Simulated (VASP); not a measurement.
# AsS3 (Pm-3m) in VASP: single point with PBE

Aim: the single point of AsS3 with PBE.

Everything below comes from runs of VASP 6.6.1. Logs are shortened: lines on timing, memory, paths and dates and some standing lists are left out, and cuts for length are marked.

## 1. The cell of the first run

It takes space group Pm-3m (No. 221, cubic). The conventional cell has a = 4.345 Å, b = 4.345 Å, c = 4.345 Å, α = 90.00°, β = 90.00°, γ = 90.00°. As (site symmetry m-3m) has 12 S at 3.07 Å within 4.0 Å. S (site symmetry 4/mmm) has 4 As at 3.07 Å and 8 S at 3.07 Å within 4.0 Å.

## 2. Single point, PBE

Input file INCAR:

```
PREC = Accurate ; ENCUT = 500
EDIFF = 1E-6 ; ISMEAR = 0
SIGMA = 0.1 ; LREAL = F
LASPH = T ; NELM = 120
ALGO = Normal ; ISIF = 2
LWAVE = F ; LCHARG = T
GGA = PE ; LELF = T
LVHAR = T ; NBANDS = 20
GGA_COMPAT = F
```

Input file KPOINTS:

```
regular mesh
0
Gamma
  4 4 4
```

Input file POSCAR:

```
AsS3
1.0
    4.3450338300      0.0000000000      0.0000000000
    0.0000000000      4.3450338300      0.0000000000
    0.0000000000      0.0000000000      4.3450338300
As S
1 3
Direct
    0.0000000000      0.0000000000      0.0000000000
    0.0000000000      0.5000000000      0.5000000000
    0.5000000000      0.0000000000      0.5000000000
    0.5000000000      0.5000000000      0.0000000000
```

Potentials or basis: VASP PAW PBE potentials, release 64 (As, S).

Started as:

```sh
cat potpaw_PBE.64/As/POTCAR potpaw_PBE.64/S/POTCAR > POTCAR
mpirun -np 1 vasp_std > vasp.out
```

OUTCAR:

```text
PREC = Accurate
   ENCUT = 500
   EDIFF = 1E-6
   ISMEAR = 0
   LREAL = F
   LASPH = T
   NELM = 120
   ISIF = 2
   GGA = PE

 ion  position               nearest neighbor table
   1  0.000  0.000  0.000-
   2  0.000  0.500  0.500-
   3  0.500  0.000  0.500-
   4  0.500  0.500  0.000-

  LATTYP: Found a simple cubic cell.
 ALAT       =     4.3450338300

  Lattice vectors:

 A1 = (   4.3450338300,   0.0000000000,   0.0000000000)
 A2 = (   0.0000000000,   4.3450338300,   0.0000000000)
 A3 = (   0.0000000000,   0.0000000000,   4.3450338300)

Analysis of symmetry for initial positions (statically):
=====================================================================
 Subroutine PRICEL returns:
 Original cell was already a primitive cell.

 Routine SETGRP: Setting up the symmetry group for a
 simple cubic supercell.

 Subroutine GETGRP returns: Found 48 space group operations
 (whereof 48 operations were pure point group operations)
 out of a pool of 48 trial point group operations.

The static configuration has the point symmetry O_h .

Analysis of symmetry for dynamics (positions and initial velocities):
=====================================================================
 Subroutine PRICEL returns:
 Original cell was already a primitive cell.

 Routine SETGRP: Setting up the symmetry group for a
 simple cubic supercell.

 Subroutine GETGRP returns: Found 48 space group operations
 (whereof 48 operations were pure point group operations)
 out of a pool of 48 trial point group operations.

The dynamic configuration has the point symmetry O_h .

 Subroutine INISYM returns: Found 48 space group operations
 (whereof 48 operations are pure point group operations),
 and found     1 'primitive' translations

----------------------------------------------------------------------------------------

                                     Primitive cell

  volume of cell :      82.0313

  direct lattice vectors                    reciprocal lattice vectors
     4.345033830  0.000000000  0.000000000     0.230147805  0.000000000  0.000000000
     0.000000000  4.345033830  0.000000000     0.000000000  0.230147805  0.000000000
     0.000000000  0.000000000  4.345033830     0.000000000  0.000000000  0.230147805

  length of vectors
     4.345033830  4.345033830  4.345033830     0.230147805  0.230147805  0.230147805

  position of ions in fractional coordinates (direct lattice)
     0.000000000  0.000000000  0.000000000
     0.000000000  0.500000000  0.500000000
     0.500000000  0.000000000  0.500000000
     0.500000000  0.500000000  0.000000000

  ion indices of the primitive-cell ions
   primitive index   ion index
                 1           1
                 2           2
                 3           3
                 4           4

----------------------------------------------------------------------------------------

 KPOINTS: regular mesh

Automatic generation of k-mesh.
 Grid dimensions read from file:
 generate k-points for:    4    4    4

 Generating k-lattice:

  Cartesian coordinates                     Fractional coordinates (reciprocal lattice)
     0.057536951  0.000000000  0.000000000     0.250000000  0.000000000  0.000000000
     0.000000000  0.057536951  0.000000000     0.000000000  0.250000000  0.000000000
     0.000000000  0.000000000  0.057536951     0.000000000  0.000000000  0.250000000

  Length of vectors
     0.057536951  0.057536951  0.057536951

  Shift w.r.t. Gamma in fractional coordinates (k-lattice)
     0.000000000  0.000000000  0.000000000

 Subroutine IBZKPT returns following result:
 ===========================================

 Found     10 irreducible k-points:

 Following reciprocal coordinates:
            Coordinates               Weight
  0.000000  0.000000  0.000000      1.000000
  0.250000  0.000000  0.000000      6.000000
  0.500000  0.000000  0.000000      3.000000
  0.250000  0.250000  0.000000     12.000000
  0.500000  0.250000  0.000000     12.000000
  0.500000  0.500000  0.000000      3.000000
  0.250000  0.250000  0.250000      8.000000
  0.500000  0.250000  0.250000     12.000000
  0.500000  0.500000  0.250000      6.000000
  0.500000  0.500000  0.500000      1.000000
   k-points           NKPTS =     10   k-points in BZ     NKDIM =     10   number of bands    NBANDS=     20
   number of dos      NEDOS =    301   number of ions     NIONS =      4
   total plane-waves  NPLWV =  32768
   dimension x,y,z NGX =    32 NGY =   32 NGZ =   32
   dimension x,y,z NGXF=    64 NGYF=   64 NGZF=   64
   ions per type =               1   3
   NGX,Y,Z   is equivalent  to a cutoff of  12.24, 12.24, 12.24 a.u.
   NGXF,Y,Z  is equivalent  to a cutoff of  24.49, 24.49, 24.49 a.u.
 SYSTEM =  unknown system
   PREC   = accura    normal or accurate (medium, high low for compatibility)
   ISTART =      0    job   : 0-new  1-cont  2-samecut
   ICHARG =      2    charge: 1-file 2-atom 10-const
   ISPIN  =      1    spin polarized calculation?
   LNONCOLLINEAR =      F non collinear calculations
   LSORBIT =      F    spin-orbit coupling
   LASPH  =      T    aspherical Exc in radial PAW
   ENCUT  =  500.0 eV  36.75 Ry    6.06 a.u.   7.92  7.92  7.92*2*pi/ulx,y,z
   NELM   =    120;   NELMIN=  2; NELMDL= -5     # of ELM steps
   EDIFF  = 0.1E-05   stopping-criterion for ELM
   LREAL  =      F    real-space projection
   EDIFFG = 0.1E-04   stopping-criterion for IOM
   NSW    =      0    number of steps for IOM
   IBRION =     -1    ionic relax: 0-MD 1-quasi-New 2-CG
   NFREE  =      0    steps in history (QN), initial steepest desc. (CG)
   ISIF   =      2    stress and relaxation
   ISYM   =      2    0-nonsym 1-usesym 2-fastsym
   POTIM  = 0.5000    time-step for ionic-motion
   TEBEG  =    0.0;   TEEND  =   0.0 temperature during run
   PSTRESS=    0.0 pullay stress
   NELECT =      23.0000    total number of electrons
   NUPDOWN=      -1.0000    fix difference up-down
   EMIN   =  10.00;   EMAX   =-10.00  energy-range for DOS
   EFERMI =   0.00;   METHOD = LEGACY
   ISMEAR =     0;   SIGMA  =   0.10  broadening in eV -4-tet -1-fermi 0-gaus
   EFERMI_NEDOS =   21; number of points for ismear=-14 and -15
   IALGO  =     38    algorithm
   IMIX   =      4    mixing-type and parameters
     AMIX     =   0.40;   BMIX     =  1.00
     AMIX_MAG =   1.60;   BMIX_MAG =  1.00
  volume/ion in A,a.u.               =      20.51       138.39
  Fermi-wavevector in a.u.,A,eV,Ry     =   1.071497  2.024836 15.620927  1.148106
  Thomas-Fermi vector in A             =   2.207239
   LORBIT       =      0    0 simple, 1 ext, 2 COOP (PROOUT), +10 PAW based schemes
   GGA     = PE    functional components
   LHFCALC =     F    Hartree Fock is set to
   AEXX    =    0.0000 exact exchange contribution
   IVDW    =     0    specifies the selected vdW correction
   LEPSILON=     F    determine dielectric tensor
   LRPA    =     F    only Hartree local field effects (RPA)
 non-spin polarized calculation
 Gauss-broadening in eV      SIGMA  =   0.10
  energy-cutoff  :      500.00
  volume of cell :       82.03
 maximum number of plane-waves:      2176
 NGX is ok and might be reduce to    32

 number of electron      22.9999988 magnetization

 Free energy of the ion-electron system (eV)
  ---------------------------------------------------
  ext. energy  EPLUGINS =         0.00000000
  ---------------------------------------------------
  free energy    TOTEN  =       -12.50784659 eV

  energy without entropy =      -12.48262117  energy(sigma->0) =      -12.49523388

 E-fermi :   4.5747     XC(G=0): -10.0784

 val. band max:        4.5413055863   @ k =   0.2500   0.2500   0.2500
 cond. band min:       4.6717495028   @ k =   0.5000   0.2500   0.0000
 fundamental gap:      0.1304439165
 Fermi energy:         4.5746985169

 k-point     1 :       0.0000    0.0000    0.0000
  band No.  band energies     occupation
      1      -9.9409      2.00000
      2      -6.3711      2.00000
      3      -6.3711      2.00000
      4      -4.6795      2.00000
      5      -0.2317      2.00000
      6      -0.2317      2.00000
[... 12 lines left out ...]
     19      10.6743      0.00000
     20      11.1303      0.00000

 k-point     2 :       0.2500    0.0000    0.0000
  band No.  band energies     occupation
      1      -9.5688      2.00000
      2      -7.0684      2.00000
      3      -6.3234      2.00000
      4      -4.9316      2.00000
      5       0.1738      2.00000
      6       0.1738      2.00000
[... 12 lines left out ...]
     19      11.5916      0.00000
     20      12.2394      0.00000

 k-point     3 :       0.5000    0.0000    0.0000
  band No.  band energies     occupation
      1      -8.6706      2.00000
      2      -8.3173      2.00000
      3      -6.2743      2.00000
      4      -4.9913      2.00000
      5       1.2230      2.00000
      6       1.2230      2.00000
[... 12 lines left out ...]
     19      13.6542      0.00000
     20      13.6574      0.00000

 k-point     4 :       0.2500    0.2500    0.0000
  band No.  band energies     occupation
      1      -9.2128      2.00000
      2      -7.0698      2.00000
      3      -6.7218      2.00000
      4      -5.2728      2.00000
      5       0.5736      2.00000
      6       0.9649      2.00000
[... 107 lines left out ...]
 k-point     9 :       0.5000    0.5000    0.2500
  band No.  band energies     occupation
      1      -7.4833      2.00000
      2      -7.4833      2.00000
      3      -7.4675      2.00000
      4      -5.9202      2.00000
      5      -0.2368      2.00000
      6      -0.2368      2.00000
[... 12 lines left out ...]
     19      14.1946      0.00000
     20      14.7584      0.00000

 k-point    10 :       0.5000    0.5000    0.5000
  band No.  band energies     occupation
      1      -7.3592      2.00000
      2      -7.3592      2.00000
      3      -7.3592      2.00000
      4      -5.6814      2.00000
      5      -1.0409      2.00000
      6      -1.0409      2.00000
[... 12 lines left out ...]
     19      13.1424      0.00000
     20      14.0325      0.00000

------------------------ aborting loop because EDIFF is reached ----------------------------------------

  FORCE on cell =-STRESS in cart. coord.  units (eV):
  Direction    XX          YY          ZZ          XY          YZ          ZX
  --------------------------------------------------------------------------------------
  -------------------------------------------------------------------------------------
  Total       -4.9474008     -4.9474008     -4.9474008     -0.0000000      0.0000000     -0.0000000
  in kB      -96.6291566    -96.6291566    -96.6291566     -0.0000000      0.0000000     -0.0000000
  external PRESSURE =     -96.6291566 kB  Pullay stress =       0.0000000 kB

 VOLUME and BASIS-vectors are now :
 -----------------------------------------------------------------------------
  energy-cutoff  :      500.00
  volume of cell :       82.03
      direct lattice vectors                 reciprocal lattice vectors
     4.345033830  0.000000000  0.000000000     0.230147805  0.000000000  0.000000000
     0.000000000  4.345033830  0.000000000     0.000000000  0.230147805  0.000000000
     0.000000000  0.000000000  4.345033830     0.000000000  0.000000000  0.230147805

 POSITION                                       TOTAL-FORCE (eV/Angst)
 -----------------------------------------------------------------------------------
      0.00000      0.00000      0.00000         0.000000      0.000000      0.000000
      0.00000      2.17252      2.17252         0.000000      0.000000      0.000000
      2.17252      0.00000      2.17252         0.000000      0.000000      0.000000
      2.17252      2.17252      0.00000         0.000000      0.000000      0.000000
 -----------------------------------------------------------------------------------
    total drift:                                0.000000     -0.000000     -0.000000

  FREE ENERGIE OF THE ION-ELECTRON SYSTEM (eV)
  ---------------------------------------------------
  free  energy   TOTEN  =       -12.5078465938 eV

  energy  without entropy=      -12.4826211679  energy(sigma->0) =      -12.49523388
```

Wall time 20 s (1 thread of Intel Xeon 8481C, shared host); peak memory 0.17 GiB.

What came out:

```
Free energy            : -12.5078 eV
Pressure               : -9.7 GPa
Band gap on the k mesh : zero (an odd number of electrons rules out a gap without spin polarisation)
```

Levels at points of the mesh, in eV from the Fermi level:
```
           k point  band 9  band 10  band 11  band 12  band 13  band 14  band 15  band 16
(0.00, 0.00, 0.00)   -0.84    -0.84    -0.07    -0.07    -0.07     3.03     3.03     3.03
(0.50, 0.00, 0.00)   -1.87    -1.55    -1.05    -0.38     0.37     0.37     1.54     1.54
(0.50, 0.50, 0.00)   -1.99    -1.99    -1.86    -0.79     0.96     1.04     2.34     2.34
(0.50, 0.50, 0.50)    1.04     1.04     1.04     1.14     1.14     2.92     2.92     2.92
```

Caveat: the k points lie up to 0.36 Å⁻¹ apart, too coarse for converged energies and pressures of a metal; an odd number of electrons without spin polarisation forces a metal; a magnetic or distorted state may lie lower.

The gap in the log of VASP goes by the Fermi energy; the results here count the filled bands.